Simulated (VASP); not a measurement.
# SnSe (Pnma) in VASP: further runs

Aim: see how the results for SnSe move with the level of theory and the settings. Levels: PBE, revPBE, PBE+D4, revPBE+D4, PBE exchange alone. Tasks: single point.

Program: VASP 6.6.1. These are calculated values, not measurements. Logs are shortened: lines on timing, memory, paths and dates and some standing lists are left out, and cuts for length are marked.

**Measured values to compare with.**

From “Linear dichroism of the optical properties of SnS and SnSe van der Waals crystals”, 2024, arxiv:2409.17412, for a bulk crystal of SnSe: band gap 0.99 eV (indirect) at 20 K; band gap 0.89 eV (indirect) at 300 K.

The runs below are set against these values where they give the same quantity.

## 1. The cell of the first run

Symmetry: Pnma, No. 62, orthorhombic system. Conventional cell: a = 11.644 Å, b = 4.272 Å, c = 4.547 Å, α = 90.00°, β = 90.00°, γ = 90.00°. Sn (site symmetry m) has 6 Se at 2.75 to 3.58 Å and 2 Sn at 3.67 Å within 3.7 Å. Within 3.6 Å of Se (site symmetry m) lie 6 Sn at 2.75 to 3.58 Å.

## 2. Single point, PBE

INCAR

```
SYSTEM = SnSe
PREC = Accurate
ENCUT = 520
EDIFF = 1E-7
ISMEAR = -1
SIGMA = 0.05
LREAL = .FALSE.
LASPH = .TRUE.
NELM = 60
ALGO = Normal
ISIF = 2
LWAVE = .FALSE.
LCHARG = .TRUE.
GGA = PE
LELF = .TRUE.
LVHAR = .TRUE.
NBANDS = 50
```

KPOINTS

```
Automatic mesh
0
G
  3 6 6
  0 0 0
```

POSCAR

```
SnSe
1.0
   11.6439784321      0.0000000000      0.0000000000
    0.0000000000      4.2721777259      0.0000000000
    0.0000000000      0.0000000000      4.5474731880
Sn Se
4 4
Direct
    0.8770000000      0.7500000000      0.9090000000
    0.6230000000      0.2500000000      0.4090000000
    0.3770000000      0.7500000000      0.5910000000
    0.1230000000      0.2500000000      0.0910000000
    0.6430000000      0.7500000000      0.9840000000
    0.8570000000      0.2500000000      0.4840000000
    0.1430000000      0.7500000000      0.5160000000
    0.3570000000      0.2500000000      0.0160000000
```

Potentials or basis: VASP PAW PBE potentials, release 64 (Sn_d, Se).

Launch:

```bash
$ cat potpaw_PBE.64/Sn_d/POTCAR potpaw_PBE.64/Se/POTCAR > POTCAR
$ mpirun -np 1 vasp_std > vasp.out
```

OUTCAR:

```text
SYSTEM = SnSe
   PREC = Accurate
   ENCUT = 520
   EDIFF = 1E-7
   ISMEAR = -1
   LREAL = .FALSE.
   LASPH = .TRUE.
   NELM = 60
   ISIF = 2
   GGA = PE

 ion  position               nearest neighbor table
   1  0.877  0.750  0.909-   5 2.75   6 2.89   6 2.89   4 3.67   4 3.67
   2  0.623  0.250  0.409-   6 2.75   5 2.89   5 2.89   3 3.67   3 3.67
   3  0.377  0.750  0.591-   7 2.75   8 2.89   8 2.89   2 3.67   2 3.67
   4  0.123  0.250  0.091-   8 2.75   7 2.89   7 2.89   1 3.67   1 3.67
   5  0.643  0.750  0.984-   1 2.75   2 2.89   2 2.89
   6  0.857  0.250  0.484-   2 2.75   1 2.89   1 2.89
   7  0.143  0.750  0.516-   3 2.75   4 2.89   4 2.89
   8  0.357  0.250  0.016-   4 2.75   3 2.89   3 2.89

  LATTYP: Found a simple orthorhombic cell.
 ALAT       =     4.2721777259
 B/A-ratio  =     1.0644391408
 C/A-ratio  =     2.7255369929

  Lattice vectors:

 A1 = (   0.0000000000,   4.2721777259,   0.0000000000)
 A2 = (   0.0000000000,   0.0000000000,   4.5474731880)
 A3 = (  11.6439784321,   0.0000000000,   0.0000000000)

Analysis of symmetry for initial positions (statically):
=====================================================================
 Subroutine PRICEL returns:
 Original cell was already a primitive cell.

 Routine SETGRP: Setting up the symmetry group for a
 simple orthorhombic supercell.

 Subroutine GETGRP returns: Found  8 space group operations
 (whereof  2 operations were pure point group operations)
 out of a pool of  8 trial point group operations.

The static configuration has the point symmetry S_2 .
 The point group associated with its full space group is D_2h.

Analysis of symmetry for dynamics (positions and initial velocities):
=====================================================================
 Subroutine PRICEL returns:
 Original cell was already a primitive cell.

 Routine SETGRP: Setting up the symmetry group for a
 simple orthorhombic supercell.

 Subroutine GETGRP returns: Found  8 space group operations
 (whereof  2 operations were pure point group operations)
 out of a pool of  8 trial point group operations.

The dynamic configuration has the point symmetry S_2 .
 The point group associated with its full space group is D_2h.

 Subroutine INISYM returns: Found  8 space group operations
 (whereof  2 operations are pure point group operations),
 and found     1 'primitive' translations

----------------------------------------------------------------------------------------

                                     Primitive cell

  volume of cell :     226.2147

  direct lattice vectors                    reciprocal lattice vectors
    11.643978432  0.000000000  0.000000000     0.085881300  0.000000000  0.000000000
     0.000000000  4.272177726  0.000000000     0.000000000  0.234072659  0.000000000
     0.000000000  0.000000000  4.547473188     0.000000000  0.000000000  0.219902341

  length of vectors
    11.643978432  4.272177726  4.547473188     0.085881300  0.234072659  0.219902341

  position of ions in fractional coordinates (direct lattice)
     0.877000000  0.750000000  0.909000000
     0.623000000  0.250000000  0.409000000
     0.377000000  0.750000000  0.591000000
     0.123000000  0.250000000  0.091000000
     0.643000000  0.750000000  0.984000000
     0.857000000  0.250000000  0.484000000
     0.143000000  0.750000000  0.516000000
     0.357000000  0.250000000  0.016000000

  ion indices of the primitive-cell ions
   primitive index   ion index
                 1           1
                 2           2
                 3           3
                 4           4
                 5           5
                 6           6
                 7           7
                 8           8

----------------------------------------------------------------------------------------

 KPOINTS: Automatic mesh

Automatic generation of k-mesh.
 Grid dimensions read from file:
 generate k-points for:    3    6    6

 Generating k-lattice:

  Cartesian coordinates                     Fractional coordinates (reciprocal lattice)
     0.028627100  0.000000000  0.000000000     0.333333333  0.000000000  0.000000000
     0.000000000  0.039012110  0.000000000     0.000000000  0.166666667  0.000000000
     0.000000000  0.000000000  0.036650390     0.000000000  0.000000000  0.166666667

  Length of vectors
     0.028627100  0.039012110  0.036650390

  Shift w.r.t. Gamma in fractional coordinates (k-lattice)
     0.000000000  0.000000000  0.000000000

 Subroutine IBZKPT returns following result:
 ===========================================

 Found     32 irreducible k-points:

 Following reciprocal coordinates:
            Coordinates               Weight
  0.000000  0.000000  0.000000      1.000000
  0.333333  0.000000  0.000000      2.000000
  0.000000  0.166667  0.000000      2.000000
  0.333333  0.166667  0.000000      4.000000
  0.000000  0.333333  0.000000      2.000000
  0.333333  0.333333  0.000000      4.000000
[... 16 lines left out ...]
  0.000000  0.500000  0.333333      2.000000
  0.333333  0.500000  0.333333      4.000000
 [... further k-points ...]
   k-points           NKPTS =     32   k-points in BZ     NKDIM =     32   number of bands    NBANDS=     50
   number of dos      NEDOS =    301   number of ions     NIONS =      8
   total plane-waves  NPLWV = 103680
   dimension x,y,z NGX =    90 NGY =   32 NGZ =   36
   dimension x,y,z NGXF=   180 NGYF=   64 NGZF=   72
   ions per type =               4   4
   NGX,Y,Z   is equivalent  to a cutoff of  12.85, 12.45, 13.16 a.u.
   NGXF,Y,Z  is equivalent  to a cutoff of  25.70, 24.90, 26.32 a.u.
 SYSTEM =  SnSe
   PREC   = accura    normal or accurate (medium, high low for compatibility)
   ISTART =      0    job   : 0-new  1-cont  2-samecut
   ICHARG =      2    charge: 1-file 2-atom 10-const
   ISPIN  =      1    spin polarized calculation?
   LNONCOLLINEAR =      F non collinear calculations
   LSORBIT =      F    spin-orbit coupling
   LASPH  =      T    aspherical Exc in radial PAW
   ENCUT  =  520.0 eV  38.22 Ry    6.18 a.u.  21.65  7.94  8.46*2*pi/ulx,y,z
   NELM   =     60;   NELMIN=  2; NELMDL= -5     # of ELM steps
   EDIFF  = 0.1E-06   stopping-criterion for ELM
   LREAL  =      F    real-space projection
   EDIFFG = 0.1E-05   stopping-criterion for IOM
   NSW    =      0    number of steps for IOM
   IBRION =     -1    ionic relax: 0-MD 1-quasi-New 2-CG
   NFREE  =      0    steps in history (QN), initial steepest desc. (CG)
   ISIF   =      2    stress and relaxation
   ISYM   =      2    0-nonsym 1-usesym 2-fastsym
   POTIM  = 0.5000    time-step for ionic-motion
   TEBEG  =    0.0;   TEEND  =   0.0 temperature during run
   PSTRESS=    0.0 pullay stress
   NELECT =      80.0000    total number of electrons
   NUPDOWN=      -1.0000    fix difference up-down
   EMIN   =  10.00;   EMAX   =-10.00  energy-range for DOS
   EFERMI =   0.00;   METHOD = LEGACY
   ISMEAR =    -1;   SIGMA  =   0.05  broadening in eV -4-tet -1-fermi 0-gaus
   EFERMI_NEDOS =   21; number of points for ismear=-14 and -15
   IALGO  =     38    algorithm
   IMIX   =      4    mixing-type and parameters
     AMIX     =   0.40;   BMIX     =  1.00
     AMIX_MAG =   1.60;   BMIX_MAG =  1.00
  volume/ion in A,a.u.               =      28.28       190.82
  Fermi-wavevector in a.u.,A,eV,Ry     =   1.157705  2.187745 18.235626  1.340281
  Thomas-Fermi vector in A             =   2.294314
   LORBIT       =      0    0 simple, 1 ext, 2 COOP (PROOUT), +10 PAW based schemes
   GGA     = PE    functional components
   LHFCALC =     F    Hartree Fock is set to
   AEXX    =    0.0000 exact exchange contribution
   IVDW    =     0    specifies the selected vdW correction
   LEPSILON=     F    determine dielectric tensor
   LRPA    =     F    only Hartree local field effects (RPA)
 non-spin polarized calculation
  energy-cutoff  :      520.00
  volume of cell :      226.21
 maximum number of plane-waves:      6124
 NGX is ok and might be reduce to    90

 number of electron      79.9999995 magnetization

 Free energy of the ion-electron system (eV)
  ---------------------------------------------------
  ext. energy  EPLUGINS =         0.00000000
  ---------------------------------------------------
  free energy    TOTEN  =       -32.84384805 eV

  energy without entropy =      -32.84376676  energy(sigma->0) =      -32.84380740

 E-fermi :   5.0682     XC(G=0):  -9.4376

 val. band max:        4.7759291475   @ k =   0.0000   0.0000   0.3333
 cond. band min:       5.3567714755   @ k =   0.0000   0.3333   0.0000
 fundamental gap:      0.5808423280
 Fermi energy:         5.0682043191

 k-point     1 :       0.0000    0.0000    0.0000
  band No.  band energies     occupation
      1     -16.5065      2.00000
      2     -16.5035      2.00000
      3     -16.4998      2.00000
      4     -16.4994      2.00000
      5     -16.4993      2.00000
      6     -16.4953      2.00000
[... 42 lines left out ...]
     49       9.2506      0.00000
     50       9.3035      0.00000

 k-point     2 :       0.3333    0.0000    0.0000
  band No.  band energies     occupation
      1     -16.5055      2.00000
      2     -16.5038      2.00000
      3     -16.5002      2.00000
      4     -16.4998      2.00000
      5     -16.4989      2.00000
      6     -16.4973      2.00000
[... 42 lines left out ...]
     49       9.5839      0.00000
     50       9.5897      0.00000

 k-point     3 :       0.0000    0.1667    0.0000
  band No.  band energies     occupation
      1     -16.5029      2.00000
      2     -16.5011      2.00000
      3     -16.5009      2.00000
      4     -16.4980      2.00000
      5     -16.4979      2.00000
      6     -16.4971      2.00000
[... 1102 lines left out ...]
     49       9.4497      0.00000
     50       9.4497      0.00000

 k-point    24 :       0.3333    0.5000    0.3333
  band No.  band energies     occupation
      1     -16.5110      2.00000
      2     -16.5110      2.00000
      3     -16.5095      2.00000
      4     -16.5095      2.00000
      5     -16.4884      2.00000
      6     -16.4884      2.00000
[... 42 lines left out ...]
     49       9.9250      0.00000
     50       9.9535      0.00000

 [... further k-points ...]

------------------------ aborting loop because EDIFF is reached ----------------------------------------

  FORCE on cell =-STRESS in cart. coord.  units (eV):
  Direction    XX          YY          ZZ          XY          YZ          ZX
  --------------------------------------------------------------------------------------
  -------------------------------------------------------------------------------------
  Total        1.2352536     -1.6790795     -1.9065058      0.0000000     -0.0000000      0.0000000
  in kB        8.7487472    -11.8921666    -13.5029253      0.0000000     -0.0000000      0.0000000
  external PRESSURE =      -5.5487816 kB  Pullay stress =       0.0000000 kB

 VOLUME and BASIS-vectors are now :
 -----------------------------------------------------------------------------
  energy-cutoff  :      520.00
  volume of cell :      226.21
      direct lattice vectors                 reciprocal lattice vectors
    11.643978432  0.000000000  0.000000000     0.085881300  0.000000000  0.000000000
     0.000000000  4.272177726  0.000000000     0.000000000  0.234072659  0.000000000
     0.000000000  0.000000000  4.547473188     0.000000000  0.000000000  0.219902341

 POSITION                                       TOTAL-FORCE (eV/Angst)
 -----------------------------------------------------------------------------------
     10.21177      3.20413      4.13365         0.007051     -0.000000     -0.162166
      7.25420      1.06804      1.85992        -0.007051     -0.000000     -0.162166
      4.38978      3.20413      2.68756         0.007051     -0.000000      0.162166
      1.43221      1.06804      0.41382        -0.007051     -0.000000      0.162166
      7.48708      3.20413      4.47471        -0.042125     -0.000000      0.147810
      9.97889      1.06804      2.20098         0.042125      0.000000      0.147810
      1.66509      3.20413      2.34650        -0.042125      0.000000     -0.147810
      4.15690      1.06804      0.07276         0.042125     -0.000000     -0.147810
 -----------------------------------------------------------------------------------
    total drift:                                0.000000     -0.000000      0.000000

  FREE ENERGIE OF THE ION-ELECTRON SYSTEM (eV)
  ---------------------------------------------------
  free  energy   TOTEN  =       -32.8438480506 eV

  energy  without entropy=      -32.8437667572  energy(sigma->0) =      -32.84380740
```

Wall time 5 min (1 thread of Intel Xeon Platinum 8488C (Sapphire Rapids), shared host); peak memory 0.47 GiB.

What came out:

```
Free energy            : -32.8438 eV
Pressure               : -0.6 GPa
Largest force          : 0.162 eV/Å
Band gap on the k mesh : 0.58 eV (least direct gap 0.75 eV)
```

Forces on the atoms (eV/Å):
```
Sn   0.007  0.000 -0.162
Sn  -0.007  0.000 -0.162
Sn   0.007  0.000  0.162
Sn  -0.007  0.000  0.162
Se  -0.042  0.000  0.148
Se   0.042  0.000  0.148
Se  -0.042  0.000 -0.148
Se   0.042  0.000 -0.148
```

Stress tensor (GPa, compression positive):
```
 0.87  0.00  0.00
 0.00 -1.19  0.00
 0.00  0.00 -1.35
```

Levels at points of the mesh, in eV from the valence-band top:
| k point | band 36 | band 37 | band 38 | band 39 | band 40 | band 41 | band 42 | band 43 | band 44 | band 45 |
| --- | --- | --- | --- | --- | --- | --- | --- | --- | --- | --- |
| (0.00, 0.00, 0.00) | -1.61 | -1.35 | -1.11 | -0.67 | -0.48 | 0.89 | 2.93 | 3.17 | 3.23 | 3.32 |
| (0.00, 0.50, 0.00) | -1.50 | -0.92 | -0.92 | -0.69 | -0.69 | 1.02 | 1.02 | 1.29 | 1.29 | 1.76 |
| (0.00, 0.00, 0.50) | -1.31 | -0.69 | -0.69 | -0.29 | -0.29 | 1.29 | 1.29 | 1.55 | 1.55 | 1.67 |
| (0.00, 0.50, 0.50) | -2.87 | -2.03 | -2.03 | -1.36 | -1.36 | 2.83 | 2.83 | 3.06 | 3.06 | 4.82 |

Caveat: semilocal functionals underestimate gaps, and a narrow one can read as zero; spin-orbit coupling is left out, which moves the levels of the heavy elements.

## 3. Single point, revPBE

This run uses another cell than the first one, of 30.09 Å³/atom.

INCAR

```
SYSTEM = SnSe
PREC     = Accurate       ! precision mode
ENCUT    = 520            ! plane-wave cutoff, eV
EDIFF    = 1E-7           ! SCF threshold, eV
ISMEAR   = -1             ! smearing method
SIGMA    = 0.05           ! smearing width, eV
LREAL    = .False.        ! projectors in reciprocal space
LASPH    = .True.         ! aspherical terms in the spheres
NELM     = 60             ! most SCF steps
ALGO     = Normal         ! electronic algorithm
ISIF     = 2              ! what is computed and relaxed
LWAVE    = .False.        ! write WAVECAR
LCHARG   = .False.        ! write CHGCAR
GGA      = RE             ! functional
NBANDS   = 50             ! bands
```

KPOINTS

```
Automatic mesh
0
Gamma
  3 6 6
  0 0 0
```

POSCAR

```
SnSe
1.0
   12.1094477041      0.0000000000      0.0000000000
    0.0000000000      4.2243914479      0.0000000000
    0.0000000000      0.0000000000      4.7055531846
Sn Se
4 4
Direct
    0.8745492936      0.7500000000      0.8740845117
    0.6254507064      0.2500000000      0.3740845117
    0.3745492936      0.7500000000      0.6259154883
    0.1254507064      0.2500000000      0.1259154883
    0.6478082000      0.7500000000      0.9784203021
    0.8521918000      0.2500000000      0.4784203021
    0.1478082000      0.7500000000      0.5215796979
    0.3521918000      0.2500000000      0.0215796979
```

Potentials or basis: VASP PAW PBE potentials, release 64 (Sn_d, Se).

Launch:

```bash
$ cat potpaw_PBE.64/Sn_d/POTCAR potpaw_PBE.64/Se/POTCAR > POTCAR
$ mpirun -np 1 vasp_std > vasp.out
```

It took 5.4 min on 1 thread of Intel Xeon Platinum 8488C (Sapphire Rapids), shared host; peak memory 0.47 GiB.

The run converged. Its results:

```
Free energy            : -30.5398 eV
Pressure               : 0.0 GPa
Largest force          : 0.015 eV/Å
Band gap on the k mesh : 0.88 eV (least direct gap 1.11 eV)
```

Forces on the atoms (eV/Å):
```
Sn   0.011  0.000  0.010
Sn  -0.011  0.000  0.010
Sn   0.011  0.000 -0.010
Sn  -0.011  0.000 -0.010
Se  -0.007  0.000 -0.010
Se   0.007  0.000 -0.010
Se  -0.007  0.000  0.010
Se   0.007  0.000  0.010
```

Levels at points of the mesh, in eV from the valence-band top:
| k point | band 36 | band 37 | band 38 | band 39 | band 40 | band 41 | band 42 | band 43 | band 44 | band 45 |
| --- | --- | --- | --- | --- | --- | --- | --- | --- | --- | --- |
| (0.00, 0.00, 0.00) | -1.63 | -1.36 | -1.01 | -0.53 | -0.31 | 1.02 | 2.77 | 2.91 | 2.97 | 3.23 |
| (0.00, 0.50, 0.00) | -1.57 | -0.85 | -0.85 | -0.81 | -0.81 | 1.24 | 1.24 | 1.33 | 1.33 | 2.16 |
| (0.00, 0.00, 0.50) | -1.34 | -0.66 | -0.66 | -0.19 | -0.19 | 1.39 | 1.39 | 1.74 | 1.74 | 2.35 |
| (0.00, 0.50, 0.50) | -2.77 | -1.85 | -1.85 | -1.11 | -1.11 | 2.72 | 2.72 | 3.07 | 3.07 | 4.54 |

Caveat: the PAW data sets were made with another functional, which shifts forces and pressure a little; spin-orbit coupling is left out, which moves the levels of the heavy elements.

## 4. Single point, PBE+D4

This run uses another cell than the first one, of 27.89 Å³/atom.

INCAR

```
PREC = Accurate
ENCUT = 520
EDIFF = 1E-6
ISMEAR = -1
SIGMA = 0.05
LREAL = F
LASPH = T
NELM = 100
ALGO = Normal
ISIF = 2
LWAVE = F
LCHARG = T
GGA = PE
IVDW = 13
LELF = T
LVHAR = T
NBANDS = 50
```

KPOINTS

```
Automatic mesh
0
Gamma
  3 6 6
```

POSCAR

```
SnSe
1.0
   11.7551354520      0.0000000000      0.0000000000
    0.0000000000      4.1949317853      0.0000000000
    0.0000000000      0.0000000000      4.5238604598
Sn Se
4 4
Direct
    0.8760943364      0.7500000000      0.8824940138
    0.6239056636      0.2500000000      0.3824940138
    0.3760943364      0.7500000000      0.6175059862
    0.1239056636      0.2500000000      0.1175059862
    0.6433048900      0.7500000000      0.9730870191
    0.8566951100      0.2500000000      0.4730870191
    0.1433048900      0.7500000000      0.5269129809
    0.3566951100      0.2500000000      0.0269129809
```

Launch:

```bash
$ cat potpaw_PBE.64/Sn_d/POTCAR potpaw_PBE.64/Se/POTCAR > POTCAR
$ mpirun -np 1 vasp_std > vasp.out
```

Run time: 2.3 min. Hardware: 1 thread of Intel Xeon 6975P-C (Granite Rapids), shared host; peak memory 0.46 GiB.

The run converged. Its results:

```yaml
Free_energy: -36.1964 eV
Pressure: 0.0 GPa
Largest_force: 0.017 eV/Å
Band_gap_on_the_k_mesh: 0.62 eV (least direct gap 0.83 eV)
Dispersion_energy_per_atom: -0.416 eV
```

Forces in eV/Å, atoms in the order of the input:
```
Sn   0.013  0.000  0.012
Sn  -0.013  0.000  0.012
Sn   0.013  0.000 -0.012
Sn  -0.013  0.000 -0.012
Se  -0.006  0.000 -0.011
Se   0.006  0.000 -0.011
Se  -0.006  0.000  0.011
Se   0.006  0.000  0.011
```

Levels at points of the mesh, in eV from the valence-band top:
| k point | band 36 | band 37 | band 38 | band 39 | band 40 | band 41 | band 42 | band 43 | band 44 | band 45 |
| --- | --- | --- | --- | --- | --- | --- | --- | --- | --- | --- |
| (0.00, 0.00, 0.00) | -1.88 | -1.62 | -1.21 | -0.74 | -0.57 | 0.81 | 2.79 | 2.88 | 2.95 | 3.23 |
| (0.00, 0.50, 0.00) | -1.70 | -0.92 | -0.92 | -0.79 | -0.79 | 1.05 | 1.05 | 1.19 | 1.19 | 1.84 |
| (0.00, 0.00, 0.50) | -1.47 | -0.74 | -0.74 | -0.26 | -0.26 | 1.20 | 1.20 | 1.59 | 1.59 | 1.88 |
| (0.00, 0.50, 0.50) | -3.10 | -2.22 | -2.22 | -1.36 | -1.36 | 2.62 | 2.62 | 3.09 | 3.09 | 4.60 |

Caveat: semilocal functionals underestimate gaps, and a narrow one can read as zero; spin-orbit coupling is left out, which moves the levels of the heavy elements.

[end of part 1 of 2]
